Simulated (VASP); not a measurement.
A run of VASP 6.6.1 is set up as follows.

INCAR

```
PREC = Accurate
ENCUT = 500
EDIFF = 1E-7
ISMEAR = 0
SIGMA = 0.1
LREAL = F
LASPH = T
NELM = 120
ALGO = Normal
ISIF = 3
LWAVE = F
LCHARG = F
GGA = PS
IVDW = 12
IBRION = 2
NSW = 70
EDIFFG = -0.004
PSTRESS = 9.999999999999999e-06
GGA_COMPAT = F
NELMIN = 4
```

KPOINTS

```
Automatic mesh
0
Gamma
  24 24 24
```

File POSCAR:

```
P
1.0
   -1.4832846876      1.4832846876      1.4832846876
    1.4832846876     -1.4832846876      1.4832846876
    1.4832846876      1.4832846876     -1.4832846876
P
1
Direct
    0.0000000000      0.0000000000      0.0000000000
```

Potentials or basis: VASP PAW PBE potentials, release 64 (P).

Launch:

```console
$ cat potpaw_PBE.64/P/POTCAR > POTCAR
$ mpirun -np 1 vasp_std > vasp.out
```

Question: What does it give for the band gap on the k mesh?

Answer: Zero (an odd number of electrons rules out a gap without spin polarisation).

Question: Predict the dispersion energy per atom.

Answer: -0.437 eV.

Final structure:
```
CELL_PARAMETERS angstrom
-1.48328 1.48328 1.48328
1.48328 -1.48328 1.48328
1.48328 1.48328 -1.48328
ATOMIC_POSITIONS crystal
P 0.00000 0.00000 0.00000
```

Caveat: the cell is relaxed towards a set pressure, so the run minimises the enthalpy, not the energy; an odd number of electrons without spin polarisation forces a metal; a magnetic or distorted state may lie lower.

Cost: the PBEsol+D3(BJ) cell relaxation behind this took 28 s of wall time on one MPI rank of Intel Xeon 8481C. The host was shared with other jobs.
